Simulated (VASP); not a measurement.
# As (C2/c) in VASP: single point with revPBE

Aim: the single point of As with revPBE.

All numbers are computed with VASP 6.6.1; they aren't measurements. Logs are shortened: lines on timing, memory, paths and dates and some standing lists are left out, and cuts for length are marked.

## 1. The cell of the first run

It takes space group C2/c (No. 15, monoclinic). The conventional cell has a = 2.870 Å, b = 14.923 Å, c = 3.605 Å, α = 90.00°, β = 90.49°, γ = 90.00°. Within 3.3 Å of As (site symmetry 2) lie 4 As at 2.48 to 2.87 Å.

## 2. Single point, revPBE

INCAR reads:

```
SYSTEM = As
  ALGO = Normal
  EDIFF = 1E-6
  ENCUT = 520
  GGA = RE
  ISIF = 2
  ISMEAR = -1
  KPAR = 4
  LASPH = .TRUE.
  LCHARG = .FALSE.
  LREAL = .FALSE.
  LWAVE = .FALSE.
  NBANDS = 12
  NELM = 60
  PREC = Accurate
  SIGMA = 0.1
```

KPOINTS reads:

```
k-points
0
G
  23 23 14
  0 0 0
```

POSCAR reads:

```
As
1.0
   -5.4670957996      5.0848396268      1.4092619396
    5.0848396268     -5.4670957996      1.4092619396
    2.8815717049      2.8815717049     -2.1093648202
As
2
Direct
    0.0677691546      0.9322308454      1.0000000000
    0.6822308454      0.3177691546      0.5000000000
```

Potentials or basis: VASP PAW PBE potentials, release 64 (As).

Command:

```console
$ cat potpaw_PBE.64/As/POTCAR > POTCAR
$ mpirun -np 4 vasp_std > vasp.out
```

OUTCAR:

```text
SYSTEM = As
   EDIFF = 1E-6
   ENCUT = 520
   GGA = RE
   ISIF = 2
   ISMEAR = -1
   LASPH = .TRUE.
   LREAL = .FALSE.
   NELM = 60
   PREC = Accurate

 ion  position               nearest neighbor table
   1  0.068  0.932  0.000-   2 2.48   2 2.48
   2  0.682  0.318  0.500-   1 2.48   1 2.48

  Warning from LATTYP: Got some problem with cell dimensions!
  Tried to take original basis but could not verify dimensions!
  LATTYP: Found a base centered monoclinic cell.
 ALAT       =     2.8698983294
 B/A-ratio  =     5.1997278219
 C/A-ratio  =     1.2561438884
 COS(beta)  =    -0.0085080393

  Lattice vectors:

 A1 = (   5.4670957996,  -5.0848396268,  -1.4092619396)
 A2 = (  -5.0848396268,   5.4670957996,  -1.4092619396)
 A3 = (   2.4993155321,   2.4993155321,   0.7091590590)

Analysis of symmetry for initial positions (statically):
=====================================================================
 Subroutine PRICEL returns:
 Original cell was already a primitive cell.

 Routine SETGRP: Setting up the symmetry group for a
 base centered monoclinic supercell.

 Subroutine GETGRP returns: Found  4 space group operations
 (whereof  2 operations were pure point group operations)
 out of a pool of  4 trial point group operations.

The static configuration has the point symmetry C_2 .
 The point group associated with its full space group is C_2h.

Analysis of symmetry for dynamics (positions and initial velocities):
=====================================================================
 Subroutine PRICEL returns:
 Original cell was already a primitive cell.

 Routine SETGRP: Setting up the symmetry group for a
 base centered monoclinic supercell.

 Subroutine GETGRP returns: Found  4 space group operations
 (whereof  2 operations were pure point group operations)
 out of a pool of  4 trial point group operations.

The dynamic configuration has the point symmetry C_2 .
 The point group associated with its full space group is C_2h.

 Subroutine INISYM returns: Found  4 space group operations
 (whereof  2 operations are pure point group operations),
 and found     1 'primitive' translations

----------------------------------------------------------------------------------------

                                     Primitive cell

  volume of cell :      77.1923

  direct lattice vectors                    reciprocal lattice vectors
    -5.467095800  5.084839627  1.409261940     0.096787024  0.191556368  0.393901591
     5.084839627 -5.467095800  1.409261940     0.191556368  0.096787024  0.393901591
     2.881571705  2.881571705 -2.109364820     0.192641578  0.192641578  0.052253190

  length of vectors
[... 88 lines left out ...]
   ISIF   =      2    stress and relaxation
   ISYM   =      2    0-nonsym 1-usesym 2-fastsym
   POTIM  = 0.5000    time-step for ionic-motion
   TEBEG  =    0.0;   TEEND  =   0.0 temperature during run
   PSTRESS=    0.0 pullay stress
   NELECT =      10.0000    total number of electrons
   NUPDOWN=      -1.0000    fix difference up-down
   EMIN   =  10.00;   EMAX   =-10.00  energy-range for DOS
   EFERMI =   0.00;   METHOD = LEGACY
   ISMEAR =    -1;   SIGMA  =   0.10  broadening in eV -4-tet -1-fermi 0-gaus
   EFERMI_NEDOS =   21; number of points for ismear=-14 and -15
   IALGO  =     38    algorithm
   IMIX   =      4    mixing-type and parameters
     AMIX     =   0.40;   BMIX     =  1.00
     AMIX_MAG =   1.60;   BMIX_MAG =  1.00
  volume/ion in A,a.u.               =      38.60       260.46
  Fermi-wavevector in a.u.,A,eV,Ry     =   0.828356  1.565365  9.335954  0.686173
  Thomas-Fermi vector in A             =   1.940718
   LORBIT       =      0    0 simple, 1 ext, 2 COOP (PROOUT), +10 PAW based schemes
   GGA     = RE    functional components
   LHFCALC =     F    Hartree Fock is set to
   AEXX    =    0.0000 exact exchange contribution
   IVDW    =     0    specifies the selected vdW correction
   LEPSILON=     F    determine dielectric tensor
   LRPA    =     F    only Hartree local field effects (RPA)
 non-spin polarized calculation
  energy-cutoff  :      520.00
  volume of cell :       77.19
 maximum number of plane-waves:      2113
 NGX is ok and might be reduce to    60

 number of electron      10.0000000 magnetization

 Free energy of the ion-electron system (eV)
  ---------------------------------------------------
  ext. energy  EPLUGINS =         0.00000000
  ---------------------------------------------------
  free energy    TOTEN  =        -8.58075383 eV

  energy without entropy =       -8.56689146  energy(sigma->0) =       -8.57382264

 E-fermi :   0.8475     XC(G=0):  -6.6272

 val. band max:        0.7841165274   @ k =   0.4348   0.3913   0.0714
 cond. band min:       0.9383261833   @ k =   0.1304   0.1304   0.2857
 fundamental gap:      0.1542096559
 Fermi energy:         0.8474934493

 k-point     1 :       0.0000    0.0000    0.0000
  band No.  band energies     occupation
      1     -13.0657      2.00000
      2      -8.4021      2.00000
      3      -1.6576      2.00000
      4      -1.5824      2.00000
      5       1.5052      0.00278
      6       3.7983      0.00000
      7       4.0769      0.00000
      8       5.4971      0.00000
      9       7.2065      0.00000
     10       7.5196      0.00000
     11       9.3267      0.00000
     12      10.1160      0.00000
[... 331 lines left out ...]
 k-point    24 :      -0.4783    0.0435    0.0000
  band No.  band energies     occupation
      1      -9.0734      2.00000
      2      -7.9219      2.00000
      3      -2.9161      2.00000
      4      -2.1442      2.00000
      5      -1.6197      2.00000
      6      -0.8949      2.00000
      7       4.5315      0.00000
      8       5.3585      0.00000
      9       5.6542      0.00000
     10       6.3187      0.00000
     11       9.5970      0.00000
     12      10.8488      0.00000

 [... further k-points ...]
[... 5 lines left out ...]
  --------------------------------------------------------------------------------------
  -------------------------------------------------------------------------------------
  Total       -0.0083474     -0.0083474      0.1042751     -0.0802114     -0.0510755     -0.0510756
  in kB       -0.1732558     -0.1732558      2.1642988     -1.6648408     -1.0601072     -1.0601075
  external PRESSURE =       0.6059291 kB  Pullay stress =       0.0000000 kB

 VOLUME and BASIS-vectors are now :
 -----------------------------------------------------------------------------
  energy-cutoff  :      520.00
  volume of cell :       77.19
      direct lattice vectors                 reciprocal lattice vectors
    -5.467095800  5.084839627  1.409261940     0.096787024  0.191556368  0.393901591
     5.084839627 -5.467095800  1.409261940     0.191556368  0.096787024  0.393901591
     2.881571705  2.881571705 -2.109364820     0.192641578  0.192641578  0.052253190

 POSITION                                       TOTAL-FORCE (eV/Angst)
 -----------------------------------------------------------------------------------
      4.36974     -4.75200      1.40926         0.024498     -0.024498      0.000000
     -0.67323      3.17255      0.35458        -0.024498      0.024498     -0.000000
 -----------------------------------------------------------------------------------
    total drift:                                0.000000     -0.000000     -0.000000

  FREE ENERGIE OF THE ION-ELECTRON SYSTEM (eV)
  ---------------------------------------------------
  free  energy   TOTEN  =        -8.5807538295 eV

  energy  without entropy=       -8.5668914603  energy(sigma->0) =       -8.57382264
```

stdout:

```text
POSCAR found type information on POSCAR As
 POSCAR found :  1 types and       2 ions
 scaLAPACK will be used
 -----------------------------------------------------------------------------
|                                                                             |
|                                                                             |
|     You enforced a specific xc type in the INCAR file but a different       |
|     I HOPE YOU KNOW WHAT YOU ARE DOING!                                     |
|                                                                             |
 -----------------------------------------------------------------------------

 LDA part: xc-table for (Slater+PW92), standard interpolation
 POSCAR, INCAR and KPOINTS ok, starting setup
 FFT: planning ... GRIDC
 FFT: planning ... GRID_SOFT
 FFT: planning ... GRID
 WAVECAR not read
 entering main loop
```

Wall time 18 min (4 MPI ranks of Oxide Virtual Turin-like, shared host); peak memory 1.6 GiB.

What came out:

| Quantity | Value |
| --- | --- |
| Free energy | -8.5808 eV |
| Pressure | 0.1 GPa |
| Largest force | 0.035 eV/Å |
| Band gap on the k mesh | zero (bands 5 and 6 overlap by 4.30 eV) |

Forces on the atoms (eV/Å):
```
As   0.024 -0.024  0.000
As  -0.024  0.024  0.000
```

Stress tensor (GPa, compression positive):
```
-0.02 -0.17 -0.11
-0.17 -0.02 -0.11
-0.11 -0.11  0.22
```

Caveat: the PAW data sets were made with another functional, which shifts forces and pressure a little.

The gap in the log of VASP goes by the Fermi energy; the results here count the filled bands.